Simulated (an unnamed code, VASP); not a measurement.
## Two plane-wave programs on CaO

The input INCAR:

```
  ALGO = Normal
  EDIFF = 1E-6
  ENCUT = 520
  GGA = PE
  ISIF = 2
  ISMEAR = 0
  LASPH = T
  LCHARG = F
  LREAL = Auto
  LWAVE = F
  NBANDS = 78
  NELM = 100
  PREC = Accurate
  SIGMA = 0.1
```

Contents of KPOINTS:

```
k-points
0
Gamma
  4 4 4
```

POSCAR

```
CaO
1.0
    6.4847520700      0.0000000000      0.0000000000
    0.0000000000      6.4847520700      0.0000000000
    0.0000000000      0.0000000000      5.5808307000
Ca O
8 8
Direct
    0.5000000000      0.7519741000      0.7927072700
    0.7480259000      0.0000000000      0.2927072700
    0.0000000000      0.7480259000      0.7072927300
    0.7519741000      0.5000000000      0.2072927300
    0.5000000000      0.2480259000      0.7927072700
    0.2519741000      0.0000000000      0.2927072700
    0.0000000000      0.2519741000      0.7072927300
    0.2480259000      0.5000000000      0.2072927300
    0.0000000000      0.7480259000      0.2927072700
    0.7519741000      0.5000000000      0.7927072700
    0.5000000000      0.7519741000      0.2072927300
    0.7480259000      0.0000000000      0.7072927300
    0.0000000000      0.2519741000      0.2927072700
    0.2480259000      0.5000000000      0.7927072700
    0.5000000000      0.2480259000      0.2072927300
    0.2519741000      0.0000000000      0.7072927300
```

Input for the unnamed code:

```yaml
crystal:
  lattice:
    - [6.48475207, 0.0, 0.0]
    - [0.0, 6.48475207, 0.0]
    - [0.0, 0.0, 5.5808307]
  atoms:
    - { symbol: Ca, position: [0.5, 0.7519741, 0.79270727] }
    - { symbol: Ca, position: [0.7480259, 0.0, 0.29270727] }
    - { symbol: Ca, position: [0.0, 0.7480259, 0.70729273] }
    - { symbol: Ca, position: [0.7519741, 0.5, 0.20729273] }
    - { symbol: Ca, position: [0.5, 0.2480259, 0.79270727] }
    - { symbol: Ca, position: [0.2519741, 0.0, 0.29270727] }
    - { symbol: Ca, position: [0.0, 0.2519741, 0.70729273] }
    - { symbol: Ca, position: [0.2480259, 0.5, 0.20729273] }
    - { symbol: O, position: [0.0, 0.7480259, 0.29270727] }
    - { symbol: O, position: [0.7519741, 0.5, 0.79270727] }
    - { symbol: O, position: [0.5, 0.7519741, 0.20729273] }
    - { symbol: O, position: [0.7480259, 0.0, 0.70729273] }
    - { symbol: O, position: [0.0, 0.2519741, 0.29270727] }
    - { symbol: O, position: [0.2480259, 0.5, 0.79270727] }
    - { symbol: O, position: [0.5, 0.2480259, 0.20729273] }
    - { symbol: O, position: [0.2519741, 0.0, 0.70729273] }
basis:
  ecutwfc: 420
kpoints:
  mp_grid: { grid: [4, 4, 4] }
hamiltonian:
  xc: pbe
scf:
  occupations: { method: gaussian, width: 0.1 }
  lower_state_search: "off"
output:
  forces: true
  stress: true
  eigenvalues: true
```

Alike in both runs: task single point; functional PBE; k mesh 4 × 4 × 4; occupations gaussian, width 0.1 eV; no spin polarisation.

```csv
,VASP,unnamed code
version,VASP 6.6.1,unnamed code
potentials or method,"VASP PAW PBE potentials, release 64 (Ca_sv, O)","scalar-relativistic, plane waves, PAW"
plane-wave cutoff (eV),520,420
valence electrons in the cell,128,128
```

|  | VASP | unnamed code | unnamed code less VASP |
| --- | --- | --- | --- |
| gap on the k mesh at the Fermi level (eV) | 3.46 | 3.48 | +0.020 |
| least direct gap on the mesh (eV) | 3.46 | 3.48 | +0.020 |
| pressure (GPa) | 6.0 | 5.3 | -0.65 |
| traceless stress, the component that is largest in VASP (GPa) | -5.68 | -5.40 | +0.284 |
| rms of the force components (eV/Å) | 0.154 | 0.144 | -0.0101 |

Atom by atom the forces differ by 0.011 eV/Å (rms over components).

Cost of the runs:

- unnamed code: 18 s of wall time on 1 thread of an Intel Xeon at 2.7 GHz, started by `dft run input.yaml --threads 1 --pin off --max-ram 2560MiB --backend cpu --events-out ev --progress --plain --runs-dir out`.

Each run was timed once on a host shared with other jobs, which can slow it. A run may also have computed things that aren't shown. The unnamed code was a development build. These times show the scale of the cost.
